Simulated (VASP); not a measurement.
# MgSe (P6_3mc) in VASP: further runs

The runs below take MgSe through single point, with PBE.

Program: VASP 6.6.1. These are calculated values, not measurements. Logs are shortened: lines on timing, memory, paths and dates and some standing lists are left out, and cuts for length are marked.

### 1 The cell of the first run

Symmetry: P6_3mc, No. 186, hexagonal system. The conventional cell has a = 4.137 Å, b = 4.137 Å, c = 6.817 Å, α = 90.00°, β = 90.00°, γ = 120.00°. Within 3.3 Å of Mg (site symmetry 3m) lie 4 Se at 2.53 to 2.58 Å. Within 3.3 Å of Se (site symmetry 3m) lie 4 Mg at 2.53 to 2.58 Å.

### 2 Single point, PBE (equal xx and yy strain of -2 %)

Input file INCAR:

```
  PREC = Accurate
  ENCUT = 600
  EDIFF = 1E-6
  ISMEAR = -1
  SIGMA = 0.01
  LREAL = False
  LASPH = True
  NELM = 120
  ALGO = Normal
  ISIF = 2
  LWAVE = False
  LCHARG = False
  GGA = PE
  NBANDS = 16
  GGA_COMPAT = False
```

Input file KPOINTS:

```
regular mesh
0
Gamma
  7 7 4
```

Input file POSCAR:

```
MgSe
1.0
    4.1370378691      0.0000000000      0.0000000000
   -2.0685189345      3.5827798910      0.0000000000
    0.0000000000      0.0000000000      6.8167178300
Mg Se
2 2
Direct
    0.6666666667      0.3333333333      0.4983122400
    0.3333333333      0.6666666667      0.9983122400
    0.6666666667      0.3333333333      0.8766877600
    0.3333333333      0.6666666667      0.3766877600
```

Potentials or basis: VASP PAW PBE potentials, release 64 (Mg, Se).

Run with:

```
$ cat potpaw_PBE.64/Mg/POTCAR potpaw_PBE.64/Se/POTCAR > POTCAR
$ mpirun -np 1 vasp_std > vasp.out
```

OUTCAR:

```text
PREC = Accurate
   ENCUT = 600
   EDIFF = 1E-6
   ISMEAR = -1
   LREAL = False
   LASPH = True
   NELM = 120
   ISIF = 2
   GGA = PE

 ion  position               nearest neighbor table
   1  0.667  0.333  0.498-   4 2.53   4 2.53   4 2.53   3 2.58
   2  0.333  0.667  0.998-   3 2.53   3 2.53   3 2.53   4 2.58
   3  0.667  0.333  0.877-   2 2.53   2 2.53   2 2.53   1 2.58
   4  0.333  0.667  0.377-   1 2.53   1 2.53   1 2.53   2 2.58

  LATTYP: Found a hexagonal cell.
 ALAT       =     4.1370378691
 C/A-ratio  =     1.6477291351

  Lattice vectors:

 A1 = (   4.1370378691,   0.0000000000,   0.0000000000)
 A2 = (  -2.0685189345,   3.5827798910,   0.0000000000)
 A3 = (   0.0000000000,   0.0000000000,   6.8167178300)

Analysis of symmetry for initial positions (statically):
=====================================================================
 Subroutine PRICEL returns:
 Original cell was already a primitive cell.

 Routine SETGRP: Setting up the symmetry group for a
 hexagonal supercell.

 Subroutine GETGRP returns: Found 12 space group operations
 (whereof  6 operations were pure point group operations)
 out of a pool of 24 trial point group operations.

The static configuration has the point symmetry C_3v.
 The point group associated with its full space group is C_6v.

Analysis of symmetry for dynamics (positions and initial velocities):
=====================================================================
 Subroutine PRICEL returns:
 Original cell was already a primitive cell.

 Routine SETGRP: Setting up the symmetry group for a
 hexagonal supercell.

 Subroutine GETGRP returns: Found 12 space group operations
 (whereof  6 operations were pure point group operations)
 out of a pool of 24 trial point group operations.

The dynamic configuration has the point symmetry C_3v.
 The point group associated with its full space group is C_6v.

 Subroutine INISYM returns: Found 12 space group operations
 (whereof  6 operations are pure point group operations),
 and found     1 'primitive' translations

----------------------------------------------------------------------------------------

                                     Primitive cell

  volume of cell :     101.0380

  direct lattice vectors                    reciprocal lattice vectors
     4.137037869  0.000000000  0.000000000     0.241718841  0.139556438  0.000000000
    -2.068518935  3.582779891  0.000000000     0.000000000  0.279112876  0.000000000
     0.000000000  0.000000000  6.816717830     0.000000000  0.000000000  0.146698165

  length of vectors
     4.137037869  4.137037869  6.816717830     0.279112876  0.279112876  0.146698165

  position of ions in fractional coordinates (direct lattice)
     0.666666667  0.333333333  0.498312240
     0.333333333  0.666666667  0.998312240
     0.666666667  0.333333333  0.876687760
     0.333333333  0.666666667  0.376687760

  ion indices of the primitive-cell ions
   primitive index   ion index
                 1           1
                 2           2
                 3           3
                 4           4

----------------------------------------------------------------------------------------

 KPOINTS: regular mesh

Automatic generation of k-mesh.
 Grid dimensions read from file:
 generate k-points for:    7    7    4

 Generating k-lattice:

  Cartesian coordinates                     Fractional coordinates (reciprocal lattice)
     0.034531263  0.019936634  0.000000000     0.142857143  0.000000000  0.000000000
     0.000000000  0.039873268  0.000000000     0.000000000  0.142857143  0.000000000
     0.000000000  0.000000000  0.036674541     0.000000000  0.000000000  0.250000000

  Length of vectors
     0.039873268  0.039873268  0.036674541

  Shift w.r.t. Gamma in fractional coordinates (k-lattice)
     0.000000000  0.000000000  0.000000000

 Subroutine IBZKPT returns following result:
 ===========================================

 Found     24 irreducible k-points:

 Following reciprocal coordinates:
            Coordinates               Weight
  0.000000  0.000000  0.000000      1.000000
  0.142857 -0.000000  0.000000      6.000000
  0.285714 -0.000000  0.000000      6.000000
  0.428571  0.000000  0.000000      6.000000
  0.142857  0.142857  0.000000      6.000000
  0.285714  0.142857  0.000000     12.000000
[... 16 lines left out ...]
  0.428571  0.142857  0.500000      6.000000
  0.285714  0.285714  0.500000      6.000000
   k-points           NKPTS =     24   k-points in BZ     NKDIM =     24   number of bands    NBANDS=     16
   number of dos      NEDOS =    301   number of ions     NIONS =      4
   total plane-waves  NPLWV =  69984
   dimension x,y,z NGX =    36 NGY =   36 NGZ =   54
   dimension x,y,z NGXF=    72 NGYF=   72 NGZF=  108
   ions per type =               2   2
   NGX,Y,Z   is equivalent  to a cutoff of  14.47, 14.47, 13.17 a.u.
   NGXF,Y,Z  is equivalent  to a cutoff of  28.93, 28.93, 26.34 a.u.
 SYSTEM =  unknown system
   PREC   = accura    normal or accurate (medium, high low for compatibility)
   ISTART =      0    job   : 0-new  1-cont  2-samecut
   ICHARG =      2    charge: 1-file 2-atom 10-const
   ISPIN  =      1    spin polarized calculation?
   LNONCOLLINEAR =      F non collinear calculations
   LSORBIT =      F    spin-orbit coupling
   LASPH  =      T    aspherical Exc in radial PAW
   ENCUT  =  600.0 eV  44.10 Ry    6.64 a.u.   8.26  8.26 13.61*2*pi/ulx,y,z
   NELM   =    120;   NELMIN=  2; NELMDL= -5     # of ELM steps
   EDIFF  = 0.1E-05   stopping-criterion for ELM
   LREAL  =      F    real-space projection
   EDIFFG = 0.1E-04   stopping-criterion for IOM
   NSW    =      0    number of steps for IOM
   IBRION =     -1    ionic relax: 0-MD 1-quasi-New 2-CG
   NFREE  =      0    steps in history (QN), initial steepest desc. (CG)
   ISIF   =      2    stress and relaxation
   ISYM   =      2    0-nonsym 1-usesym 2-fastsym
   POTIM  = 0.5000    time-step for ionic-motion
   TEBEG  =    0.0;   TEEND  =   0.0 temperature during run
   PSTRESS=    0.0 pullay stress
   NELECT =      16.0000    total number of electrons
   NUPDOWN=      -1.0000    fix difference up-down
   EMIN   =  10.00;   EMAX   =-10.00  energy-range for DOS
   EFERMI =   0.00;   METHOD = LEGACY
   ISMEAR =    -1;   SIGMA  =   0.01  broadening in eV -4-tet -1-fermi 0-gaus
   EFERMI_NEDOS =   21; number of points for ismear=-14 and -15
   IALGO  =     38    algorithm
   IMIX   =      4    mixing-type and parameters
     AMIX     =   0.40;   BMIX     =  1.00
     AMIX_MAG =   1.60;   BMIX_MAG =  1.00
  volume/ion in A,a.u.               =      25.26       170.46
  Fermi-wavevector in a.u.,A,eV,Ry     =   0.885700  1.673730 10.673281  0.784464
  Thomas-Fermi vector in A             =   2.006768
   LORBIT       =      0    0 simple, 1 ext, 2 COOP (PROOUT), +10 PAW based schemes
   GGA     = PE    functional components
   LHFCALC =     F    Hartree Fock is set to
   AEXX    =    0.0000 exact exchange contribution
   IVDW    =     0    specifies the selected vdW correction
   LEPSILON=     F    determine dielectric tensor
   LRPA    =     F    only Hartree local field effects (RPA)
 non-spin polarized calculation
  energy-cutoff  :      600.00
  volume of cell :      101.04
 maximum number of plane-waves:      3384
 NGX is ok and might be reduce to    36
   NGX = 17   NGY = 17   NGZ = 27

 number of electron      16.0000001 magnetization

 Free energy of the ion-electron system (eV)
  ---------------------------------------------------
  ext. energy  EPLUGINS =         0.00000000
  ---------------------------------------------------
  free energy    TOTEN  =       -14.98834100 eV

  energy without entropy =      -14.98834100  energy(sigma->0) =      -14.98834100

 E-fermi :   1.1741     XC(G=0):  -8.3263

 val. band max:        0.9272017754   @ k =   0.0000   0.0000   0.0000
 cond. band min:       3.7991474404   @ k =   0.0000   0.0000   0.0000
 fundamental gap:      2.8719456650
 Fermi energy:         1.1741036896

 k-point     1 :       0.0000    0.0000    0.0000
  band No.  band energies     occupation
      1     -10.8325      2.00000
      2     -10.2294      2.00000
      3      -2.4344      2.00000
      4       0.5048      2.00000
      5       0.5048      2.00000
      6       0.9267      2.00000
[... 8 lines left out ...]
     15       8.9299      0.00000
     16       9.9126      0.00000

 k-point     2 :       0.1429   -0.0000    0.0000
  band No.  band energies     occupation
      1     -10.7398      2.00000
      2     -10.1785      2.00000
      3      -2.2754      2.00000
      4      -0.1893      2.00000
      5       0.1690      2.00000
      6       0.3239      2.00000
[... 8 lines left out ...]
     15       8.8249      0.00000
     16       9.2814      0.00000

 k-point     3 :       0.2857   -0.0000    0.0000
  band No.  band energies     occupation
      1     -10.5049      2.00000
      2     -10.0718      2.00000
      3      -1.8683      2.00000
      4      -1.3056      2.00000
      5      -0.9048      2.00000
      6      -0.0031      2.00000
[... 8 lines left out ...]
     15       9.0966      0.00000
     16      10.1313      0.00000

 k-point     4 :       0.4286    0.0000    0.0000
  band No.  band energies     occupation
      1     -10.2641      2.00000
      2     -10.0162      2.00000
      3      -2.1268      2.00000
      4      -1.6180      2.00000
      5      -1.1481      2.00000
      6      -0.2209      2.00000
[... 8 lines left out ...]
     15       9.5243      0.00000
     16      11.0966      0.00000

 k-point     5 :       0.1429    0.1429    0.0000
  band No.  band energies     occupation
      1     -10.5752      2.00000
      2     -10.0994      2.00000
      3      -1.9819      2.00000
      4      -0.8366      2.00000
      5      -0.7931      2.00000
      6       0.0707      2.00000
[... 8 lines left out ...]
     15       9.1635      0.00000
     16       9.4839      0.00000

 k-point     6 :       0.2857    0.1429    0.0000
  band No.  band energies     occupation
      1     -10.3289      2.00000
      2     -10.0207      2.00000
      3      -1.7912      2.00000
      4      -1.4895      2.00000
      5      -1.2167      2.00000
      6      -0.4483      2.00000
[... 8 lines left out ...]
     15       9.2226      0.00000
     16      10.2152      0.00000
[... 267 lines left out ...]
 k-point    21 :       0.1429    0.1429    0.5000
  band No.  band energies     occupation
      1     -10.3493      2.00000
      2     -10.3493      2.00000
      3      -1.4676      2.00000
      4      -1.4676      2.00000
      5      -0.0391      2.00000
      6      -0.0391      2.00000
[... 8 lines left out ...]
     15       9.3546      0.00000
     16       9.3546      0.00000

 k-point    22 :       0.2857    0.1429    0.5000
  band No.  band energies     occupation
      1     -10.1774      2.00000
      2     -10.1774      2.00000
      3      -1.9575      2.00000
      4      -1.9575      2.00000
      5      -0.3165      2.00000
      6      -0.3165      2.00000
[... 8 lines left out ...]
     15       9.5907      0.00000
     16       9.5907      0.00000

 k-point    23 :       0.4286    0.1429    0.5000
  band No.  band energies     occupation
      1     -10.0959      2.00000
      2     -10.0959      2.00000
      3      -2.1954      2.00000
      4      -2.1954      2.00000
      5      -0.4766      2.00000
      6      -0.4766      2.00000
[... 8 lines left out ...]
     15      10.7407      0.00000
     16      10.7407      0.00000

 k-point    24 :       0.2857    0.2857    0.5000
  band No.  band energies     occupation
      1     -10.0769      2.00000
      2     -10.0769      2.00000
      3      -2.0098      2.00000
      4      -2.0098      2.00000
      5      -0.9486      2.00000
      6      -0.9486      2.00000
[... 8 lines left out ...]
     15       9.5207      0.00000
     16       9.5207      0.00000

------------------------ aborting loop because EDIFF is reached ----------------------------------------

  FORCE on cell =-STRESS in cart. coord.  units (eV):
  Direction    XX          YY          ZZ          XY          YZ          ZX
  --------------------------------------------------------------------------------------
  -------------------------------------------------------------------------------------
  Total        2.5012399      2.5012399      1.2499667      0.0000000      0.0000000     -0.0000000
  in kB       39.6625829     39.6625829     19.8209319      0.0000000      0.0000000     -0.0000000
  external PRESSURE =      33.0486992 kB  Pullay stress =       0.0000000 kB

 VOLUME and BASIS-vectors are now :
 -----------------------------------------------------------------------------
  energy-cutoff  :      600.00
  volume of cell :      101.04
      direct lattice vectors                 reciprocal lattice vectors
     4.137037869  0.000000000  0.000000000     0.241718841  0.139556438  0.000000000
    -2.068518935  3.582779891  0.000000000     0.000000000  0.279112876  0.000000000
     0.000000000  0.000000000  6.816717830     0.000000000  0.000000000  0.146698165

 POSITION                                       TOTAL-FORCE (eV/Angst)
 -----------------------------------------------------------------------------------
      2.06852      1.19426      3.39685         0.000000     -0.000000      0.145347
     -0.00000      2.38852      6.80521        -0.000000     -0.000000      0.145347
      2.06852      1.19426      5.97613        -0.000000      0.000000     -0.145347
     -0.00000      2.38852      2.56777         0.000000     -0.000000     -0.145347
 -----------------------------------------------------------------------------------
    total drift:                               -0.000000     -0.000000      0.000667

  FREE ENERGIE OF THE ION-ELECTRON SYSTEM (eV)
  ---------------------------------------------------
  free  energy   TOTEN  =       -14.9883409978 eV

  energy  without entropy=      -14.9883409978  energy(sigma->0) =      -14.98834100
```

Wall time 86 s (1 thread of Intel Xeon 8259CL, shared host); peak memory 0.26 GiB.

Results:

```
Free energy            : -14.9883 eV
Pressure               : 3.3 GPa
Largest force          : 0.145 eV/Å
Band gap on the k mesh : 2.87 eV
```

Forces in eV/Å, atoms in the order of the input:
```
Mg   0.000  0.000  0.145
Mg   0.000  0.000  0.145
Se   0.000  0.000 -0.145
Se   0.000  0.000 -0.145
```

Caveat: the cell differs from its parent crystal (equal xx and yy strain of -2 %); the cell stands under pressure.

(Continued in part 2 of 2.)
